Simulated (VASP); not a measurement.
Set up this calculation in VASP 6.6.1, as the native input.

```yaml
Task: single point
Functional: PBE
Potentials_or_basis: VASP PAW PBE potentials, release 64 (Ti_sv, N)
Cutoff: 600 eV
k_mesh: 12 × 12 × 12
Occupations: methfessel-paxton, width 0.3 eV
Spin: no spin polarisation
Dipole_correction: no
Further_INCAR_settings: ALGO = Normal; EDIFF = 1e-06; NBANDS = 16
```

The structure of TiN lies in POSCAR:

```
TiN
1.0
    0.0000000000      2.1190000000      2.1190000000
    2.1190000000      0.0000000000      2.1190000000
    2.1190000000      2.1190000000      0.0000000000
Ti N
1 1
Direct
    0.0000000000      0.0000000000      0.0000000000
    0.5000000000      0.5000000000      0.5000000000
```

One way to write it, as run:

INCAR

```
SYSTEM = TiN
PREC = Accurate ; ENCUT = 600
EDIFF = 1E-6 ; ISMEAR = 1
SIGMA = 0.3 ; LREAL = .FALSE.
LASPH = .TRUE. ; NELM = 120
ALGO = Normal ; ISIF = 2
LWAVE = .FALSE. ; LCHARG = .TRUE.
GGA = PE ; LELF = .TRUE.
LVHAR = .TRUE. ; NBANDS = 16
GGA_COMPAT = .FALSE.
```

KPOINTS

```
Automatic mesh
0
G
  12 12 12
  0 0 0
```

Potentials or basis: VASP PAW PBE potentials, release 64 (Ti_sv, N).

Run with:

```sh
$ cat potpaw_PBE.64/Ti_sv/POTCAR potpaw_PBE.64/N/POTCAR > POTCAR
$ mpirun -np 1 vasp_std > vasp.out
```

It gave:

```json
{
  "Pressure": "2.0 GPa",
  "Band gap on the k mesh": "zero (an odd number of electrons rules out a gap without spin polarisation)"
}
```

Caveat: an odd number of electrons without spin polarisation forces a metal; a magnetic or distorted state may lie lower.

Run time: 34 s on 1 thread of Intel Xeon 8481C, with other jobs on the host, peak memory 0.16 GiB.
